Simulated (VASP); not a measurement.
A run of VASP 6.6.1 is set up as follows.

INCAR

```
  PREC = Accurate
  ENCUT = 520
  EDIFF = 1E-7
  ISMEAR = 0
  SIGMA = 0.1
  LREAL = False
  LASPH = True
  NELM = 80
  ALGO = Normal
  ISIF = 2
  LWAVE = False
  LCHARG = True
  LDIPOL = True
  IDIPOL = 3
  DIPOL = 0.5 0.5 0.500
  GGA = PE
  LELF = True
  LVHAR = True
  LVACPOTAV = True
  NBANDS = 21
```

KPOINTS

```
regular mesh
0
Gamma
  12 12 1
```

POSCAR

```
Ge
1.0
    3.9860000000      0.0000000000      0.0000000000
   -1.9930000000      3.4519772595      0.0000000000
    0.0000000000      0.0000000000     28.0000000000
Ge
2
Direct
    0.3333333333      0.6666666667      0.5181785714
    0.6666666667      0.3333333333      0.4818214286
```

Potentials or basis: VASP PAW PBE potentials, release 64 (Ge_d).

Run with:

```console
$ cat potpaw_PBE.64/Ge_d/POTCAR > POTCAR
$ mpirun -np 1 vasp_std > vasp.out
```

**Question.** What does it give for the largest force?

**Answer.** 1.188 eV/Å.

**Question.** Predict the work function of the lower face.

**Answer.** 4.19 eV.

**Question.** Estimate the work function of the upper face.

**Answer.** 4.19 eV.

Forces in eV/Å, atoms in the order of the input:
```
Ge   0.000  0.000 -1.188
Ge   0.000  0.000  1.188
```

The PBE single point behind this (2 atoms in its input) took 3.1 min (wall time) on one MPI rank of Intel Xeon Platinum 8375C (Ice Lake). The host was shared, so the time is rough.
